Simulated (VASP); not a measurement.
# Sr (Fm-3m) in VASP: single point with PBE

Aim: the single point of Sr with PBE.

All numbers are computed with VASP 6.6.1; they aren't measurements. Logs are shortened: lines on timing, memory, paths and dates and some standing lists are left out, and cuts for length are marked.

**1. The cell of the first run**

It takes space group Fm-3m (No. 225, cubic). The conventional cell has a = 6.085 Å, b = 6.085 Å, c = 6.085 Å, α = 90.00°, β = 90.00°, γ = 90.00°. Within 5.6 Å of Sr (site symmetry m-3m) lie 12 Sr at 4.30 Å.

**2. Single point, PBE**

INCAR

```
SYSTEM = Sr
ALGO     = Normal         ! electronic algorithm
EDIFF    = 1E-6           ! SCF threshold, eV
ENCUT    = 500            ! plane-wave cutoff, eV
GGA      = PE             ! functional
GGA_COMPAT= .False.      
ISIF     = 2              ! what is computed and relaxed
ISMEAR   = 0              ! smearing method
LASPH    = .True.         ! aspherical terms in the spheres
LCHARG   = .False.        ! write CHGCAR
LREAL    = .False.        ! projectors in reciprocal space
LWAVE    = .False.        ! write WAVECAR
NBANDS   = 11             ! bands
NELM     = 120            ! most SCF steps
PREC     = Accurate       ! precision mode
SIGMA    = 0.1            ! smearing width, eV
```

KPOINTS

```
k-points
0
Gamma
  14 14 14
  0 0 0
```

POSCAR

```
Sr
1.0
    0.0000000000      3.0423500000      3.0423500000
    3.0423500000      0.0000000000      3.0423500000
    3.0423500000      3.0423500000      0.0000000000
Sr
1
Direct
    0.0000000000      0.0000000000      0.0000000000
```

Potentials or basis: VASP PAW PBE potentials, release 64 (Sr_sv).

Launch:

```
cat potpaw_PBE.64/Sr_sv/POTCAR > POTCAR
mpirun -np 1 vasp_std > vasp.out
```

OUTCAR:

```text
SYSTEM = Sr
   EDIFF = 1E-6
   ENCUT = 500
   GGA = PE
   ISIF = 2
   ISMEAR = 0
   LASPH = .True.
   LREAL = .False.
   NELM = 120
   PREC = Accurate

 ion  position               nearest neighbor table
   1  0.000  0.000  0.000-

  LATTYP: Found a face centered cubic cell.
 ALAT       =     6.0847000000

  Lattice vectors:

 A1 = (   0.0000000000,   3.0423500000,   3.0423500000)
 A2 = (   3.0423500000,   0.0000000000,   3.0423500000)
 A3 = (   3.0423500000,   3.0423500000,   0.0000000000)

Analysis of symmetry for initial positions (statically):
=====================================================================
 Subroutine PRICEL returns:
 Original cell was already a primitive cell.

 Routine SETGRP: Setting up the symmetry group for a
 face centered cubic supercell.

 Subroutine GETGRP returns: Found 48 space group operations
 (whereof 48 operations were pure point group operations)
 out of a pool of 48 trial point group operations.

The static configuration has the point symmetry O_h .

Analysis of symmetry for dynamics (positions and initial velocities):
=====================================================================
 Subroutine PRICEL returns:
 Original cell was already a primitive cell.

 Routine SETGRP: Setting up the symmetry group for a
 face centered cubic supercell.

 Subroutine GETGRP returns: Found 48 space group operations
 (whereof 48 operations were pure point group operations)
 out of a pool of 48 trial point group operations.

The dynamic configuration has the point symmetry O_h .

 Subroutine INISYM returns: Found 48 space group operations
 (whereof 48 operations are pure point group operations),
 and found     1 'primitive' translations

----------------------------------------------------------------------------------------

                                     Primitive cell

  volume of cell :      56.3193

  direct lattice vectors                    reciprocal lattice vectors
     0.000000000  3.042350000  3.042350000    -0.164346640  0.164346640  0.164346640
     3.042350000  0.000000000  3.042350000     0.164346640 -0.164346640  0.164346640
     3.042350000  3.042350000  0.000000000     0.164346640  0.164346640 -0.164346640

  length of vectors
     4.302532631  4.302532631  4.302532631     0.284656730  0.284656730  0.284656730

  position of ions in fractional coordinates (direct lattice)
     0.000000000  0.000000000  0.000000000

  ion indices of the primitive-cell ions
   primitive index   ion index
                 1           1

----------------------------------------------------------------------------------------

 KPOINTS: k-points

Automatic generation of k-mesh.
 Grid dimensions read from file:
 generate k-points for:   14   14   14

 Generating k-lattice:

  Cartesian coordinates                     Fractional coordinates (reciprocal lattice)
    -0.011739046  0.011739046  0.011739046     0.071428571  0.000000000  0.000000000
     0.011739046 -0.011739046  0.011739046     0.000000000  0.071428571  0.000000000
     0.011739046  0.011739046 -0.011739046     0.000000000  0.000000000  0.071428571

  Length of vectors
     0.020332624  0.020332624  0.020332624

  Shift w.r.t. Gamma in fractional coordinates (k-lattice)
     0.000000000  0.000000000  0.000000000

 Subroutine IBZKPT returns following result:
 ===========================================

 Found    104 irreducible k-points:

 Following reciprocal coordinates:
            Coordinates               Weight
  0.000000  0.000000  0.000000      1.000000
  0.071429  0.000000  0.000000      8.000000
  0.142857  0.000000  0.000000      8.000000
  0.214286  0.000000  0.000000      8.000000
  0.285714  0.000000  0.000000      8.000000
  0.357143  0.000000  0.000000      8.000000
[... 16 lines left out ...]
  0.214286  0.142857  0.000000     24.000000
  0.285714  0.142857  0.000000     24.000000
 [... further k-points ...]
   k-points           NKPTS =    104   k-points in BZ     NKDIM =    104   number of bands    NBANDS=     11
   number of dos      NEDOS =    301   number of ions     NIONS =      1
   total plane-waves  NPLWV =  32768
   dimension x,y,z NGX =    32 NGY =   32 NGZ =   32
   dimension x,y,z NGXF=    64 NGYF=   64 NGZF=   64
   ions per type =               1
   NGX,Y,Z   is equivalent  to a cutoff of  12.36, 12.36, 12.36 a.u.
   NGXF,Y,Z  is equivalent  to a cutoff of  24.73, 24.73, 24.73 a.u.
 SYSTEM =  Sr
   PREC   = accura    normal or accurate (medium, high low for compatibility)
   ISTART =      0    job   : 0-new  1-cont  2-samecut
   ICHARG =      2    charge: 1-file 2-atom 10-const
   ISPIN  =      1    spin polarized calculation?
   LNONCOLLINEAR =      F non collinear calculations
   LSORBIT =      F    spin-orbit coupling
   LASPH  =      T    aspherical Exc in radial PAW
   ENCUT  =  500.0 eV  36.75 Ry    6.06 a.u.   7.84  7.84  7.84*2*pi/ulx,y,z
   NELM   =    120;   NELMIN=  2; NELMDL= -5     # of ELM steps
   EDIFF  = 0.1E-05   stopping-criterion for ELM
   LREAL  =      F    real-space projection
   EDIFFG = 0.1E-04   stopping-criterion for IOM
   NSW    =      0    number of steps for IOM
   IBRION =     -1    ionic relax: 0-MD 1-quasi-New 2-CG
   NFREE  =      0    steps in history (QN), initial steepest desc. (CG)
   ISIF   =      2    stress and relaxation
   ISYM   =      2    0-nonsym 1-usesym 2-fastsym
   POTIM  = 0.5000    time-step for ionic-motion
   TEBEG  =    0.0;   TEEND  =   0.0 temperature during run
   PSTRESS=    0.0 pullay stress
   NELECT =      10.0000    total number of electrons
   NUPDOWN=      -1.0000    fix difference up-down
   EMIN   =  10.00;   EMAX   =-10.00  energy-range for DOS
   EFERMI =   0.00;   METHOD = LEGACY
   ISMEAR =     0;   SIGMA  =   0.10  broadening in eV -4-tet -1-fermi 0-gaus
   EFERMI_NEDOS =   21; number of points for ismear=-14 and -15
   IALGO  =     38    algorithm
   IMIX   =      4    mixing-type and parameters
     AMIX     =   0.40;   BMIX     =  1.00
     AMIX_MAG =   1.60;   BMIX_MAG =  1.00
  volume/ion in A,a.u.               =      56.32       380.06
  Fermi-wavevector in a.u.,A,eV,Ry     =   0.920144  1.738819 11.519569  0.846664
  Thomas-Fermi vector in A             =   2.045416
   LORBIT       =      0    0 simple, 1 ext, 2 COOP (PROOUT), +10 PAW based schemes
   GGA     = PE    functional components
   LHFCALC =     F    Hartree Fock is set to
   AEXX    =    0.0000 exact exchange contribution
   IVDW    =     0    specifies the selected vdW correction
   LEPSILON=     F    determine dielectric tensor
   LRPA    =     F    only Hartree local field effects (RPA)
 non-spin polarized calculation
 Gauss-broadening in eV      SIGMA  =   0.10
  energy-cutoff  :      500.00
  volume of cell :       56.32
 maximum number of plane-waves:      1459
   NGX = 15   NGY = 15   NGZ = 15

 number of electron      10.0000000 magnetization

 Free energy of the ion-electron system (eV)
  ---------------------------------------------------
  ext. energy  EPLUGINS =         0.00000000
  ---------------------------------------------------
  free energy    TOTEN  =        -1.63987732 eV

  energy without entropy =       -1.63259807  energy(sigma->0) =       -1.63623769

 E-fermi :   1.5108     XC(G=0):  -7.2789

 val. band max:        1.5073713579   @ k =  -0.4286   0.2143   0.0000
 cond. band min:       1.5124776100   @ k =  -0.3571   0.2857   0.1429
 fundamental gap:      0.0051062521
 Fermi energy:         1.5108419177

 k-point     1 :       0.0000    0.0000    0.0000
  band No.  band energies     occupation
      1     -35.1662      2.00000
      2     -17.0575      2.00000
      3     -17.0575      2.00000
      4     -17.0575      2.00000
      5      -2.1059      2.00000
      6       3.8193      0.00000
      7       3.8193      0.00000
      8       3.8193      0.00000
      9       5.2470      0.00000
     10       5.2470      0.00000
     11       8.5345      0.00000

 k-point     2 :       0.0714    0.0000    0.0000
  band No.  band energies     occupation
      1     -35.1656      2.00000
      2     -17.0666      2.00000
      3     -17.0587      2.00000
      4     -17.0587      2.00000
      5      -2.0254      2.00000
      6       3.6915      0.00000
      7       3.8580      0.00000
      8       3.8580      0.00000
      9       5.1949      0.00000
     10       5.1949      0.00000
     11       8.7458      0.00000

 k-point     3 :       0.1429    0.0000    0.0000
  band No.  band energies     occupation
      1     -35.1639      2.00000
      2     -17.0919      2.00000
      3     -17.0621      2.00000
      4     -17.0621      2.00000
      5      -1.7894      2.00000
      6       3.3710      0.00000
      7       3.9458      0.00000
      8       3.9458      0.00000
      9       5.0980      0.00000
     10       5.0980      0.00000
     11       9.1008      0.00000

 k-point     4 :       0.2143    0.0000    0.0000
  band No.  band energies     occupation
      1     -35.1614      2.00000
      2     -17.1282      2.00000
      3     -17.0671      2.00000
      4     -17.0671      2.00000
      5      -1.4143      2.00000
      6       2.9657      0.00000
      7       3.9898      0.00000
      8       3.9898      0.00000
      9       5.1097      0.00000
     10       5.1097      0.00000
     11       8.4975      0.00000
[... 239 lines left out ...]
 k-point    22 :       0.1429    0.1429    0.0000
  band No.  band energies     occupation
      1     -35.1631      2.00000
      2     -17.0909      2.00000
      3     -17.0698      2.00000
      4     -17.0698      2.00000
      5      -1.6847      2.00000
      6       3.2748      0.00000
      7       4.0272      0.00000
      8       4.0272      0.00000
      9       4.5571      0.00000
     10       5.4101      0.00000
     11       9.5615      0.00000

 k-point    23 :       0.2143    0.1429    0.0000
  band No.  band energies     occupation
      1     -35.1612      2.00000
      2     -17.1145      2.00000
      3     -17.0760      2.00000
      4     -17.0746      2.00000
      5      -1.4083      2.00000
      6       3.0122      0.00000
      7       4.0104      0.00000
      8       4.1300      0.00000
      9       4.4251      0.00000
     10       5.4879      0.00000
     11       9.4651      0.00000

 k-point    24 :       0.2857    0.1429    0.0000
  band No.  band energies     occupation
      1     -35.1588      2.00000
      2     -17.1470      2.00000
      3     -17.0822      2.00000
      4     -17.0803      2.00000
      5      -1.0039      2.00000
      6       2.6986      0.00000
      7       3.7197      0.00000
      8       4.1662      0.00000
      9       4.6985      0.00000
     10       5.6472      0.00000
     11       8.7270      0.00000

 [... further k-points ...]
[... 5 lines left out ...]
  --------------------------------------------------------------------------------------
  -------------------------------------------------------------------------------------
  Total       -0.1071069     -0.1071069     -0.1071069      0.0000000      0.0000000     -0.0000000
  in kB       -3.0469872     -3.0469872     -3.0469872      0.0000000      0.0000000     -0.0000000
  external PRESSURE =      -3.0469872 kB  Pullay stress =       0.0000000 kB

 VOLUME and BASIS-vectors are now :
 -----------------------------------------------------------------------------
  energy-cutoff  :      500.00
  volume of cell :       56.32
      direct lattice vectors                 reciprocal lattice vectors
     0.000000000  3.042350000  3.042350000    -0.164346640  0.164346640  0.164346640
     3.042350000  0.000000000  3.042350000     0.164346640 -0.164346640  0.164346640
     3.042350000  3.042350000  0.000000000     0.164346640  0.164346640 -0.164346640

 POSITION                                       TOTAL-FORCE (eV/Angst)
 -----------------------------------------------------------------------------------
      0.00000      0.00000      0.00000         0.000000      0.000000     -0.000000
 -----------------------------------------------------------------------------------
    total drift:                                0.000000      0.000000      0.000000

  FREE ENERGIE OF THE ION-ELECTRON SYSTEM (eV)
  ---------------------------------------------------
  free  energy   TOTEN  =        -1.6398773177 eV

  energy  without entropy=       -1.6325980654  energy(sigma->0) =       -1.63623769
```

Wall time 21 s (1 thread of Intel Xeon 8481C, shared host); peak memory 0.21 GiB.

What came out:

| Property | Result |
| --- | --- |
| Free energy | -1.6399 eV |
| Pressure | -0.3 GPa |
| Band gap on the k mesh | zero (bands 5 and 6 overlap by 0.06 eV) |
